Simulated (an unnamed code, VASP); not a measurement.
Sn in VASP and in the unnamed code

File POSCAR:

```
Sn
1.0
    0.0000000000      3.2849869970      3.2849869970
    3.2849869970      0.0000000000      3.2849869970
    3.2849869970      3.2849869970      0.0000000000
Sn
2
Direct
    0.0000000000      0.0000000000      0.0000000000
    0.2500000000      0.2500000000      0.2500000000
```

File INCAR.step1:

```
SYSTEM = Sn
PREC = Accurate
ENCUT = 600
ISMEAR = 0
SIGMA = 0.1
LREAL = .False.
LASPH = .True.
NELM = 80
GGA = PE
ALGO = Normal
EDIFF = 1E-4
LWAVE = .True.
LCHARG = .False.
```

INCAR.step2

```
SYSTEM = Sn
PREC = Accurate
ENCUT = 600
EDIFF = 1E-7
ISMEAR = 0
SIGMA = 0.1
LREAL = .False.
LASPH = .True.
NELM = 80
ALGO = Normal
ISIF = 3
LWAVE = .False.
LCHARG = .False.
METAGGA = R2SCAN
LMIXTAU = .True.
IBRION = 2
NSW = 100
EDIFFG = -0.005
ISTART = 1
```

Contents of KPOINTS:

```
Automatic mesh
0
Gamma
  12 12 12
  0 0 0
```

Input for the unnamed code:

```yaml
crystal:
  lattice:
    - [0.0, 3.284986997, 3.284986997]
    - [3.284986997, 0.0, 3.284986997]
    - [3.284986997, 3.284986997, 0.0]
  atoms:
    - { symbol: Sn, position: [0.0, 0.0, 0.0] }
    - { symbol: Sn, position: [0.25, 0.25, 0.25] }
basis:
  ecutwfc: 500
kpoints:
  mp_grid: { grid: [12, 12, 12] }
hamiltonian:
  xc: r2scan
scf:
  occupations: { method: gaussian, width: 0.1 }
output:
  forces: true
  stress: true
  eigenvalues: true
relax:
  adjacent_minimum: "off"
  f_tol: 0.005
  max_steps: 80
  cell: { stress_tol: 0.05 }
```

Alike in both runs: task relaxation of cell and atoms; functional r2SCAN; k mesh 12 × 12 × 12; occupations gaussian, width 0.1 eV; no spin polarisation.

|  | VASP | unnamed code |
| --- | --- | --- |
| version | VASP 6.6.1 | unnamed code |
| potentials or method | VASP PAW PBE potentials, release 64 (Sn_d) | scalar-relativistic, plane waves, PAW |
| plane-wave cutoff (eV) | 600 | 500 |
| valence electrons in the cell | 28 | 28 |

```tsv
	VASP	unnamed code	unnamed code less VASP
gap on the k mesh at the Fermi level, each at its own relaxed structure (eV)	none	none	-
relaxed volume (Å³/atom)	35.39	35.36	-0.034
relaxed length of the cell vector where the two differ most in proportion (Å)	4.643	4.642	-0.0015
```

VASP's potentials were made for PBE, not for r2SCAN. A gap of «none» marks a metal or a gap that the smearing closes.

Run times:

|  | VASP | unnamed code |
| --- | --- | --- |
| wall time | not given | 38 s |
| run on | 1 core | 1 thread |
| processor | Intel Xeon 6975P-C (Granite Rapids) | Arm Neoverse V2 |
| launch command | `mpirun -np 1 vasp_std > vasp.out` | `dft run input.yaml --threads 1 --pin off --max-ram 2560MiB --backend cpu --events-out ev --progress --plain --runs-dir out` |

Each time is that of a single run on a host shared with other jobs, which can slow it. The unnamed code's time covers its whole relaxation, of 3 steps. The unnamed code was a development build. These times show the scale of the cost.
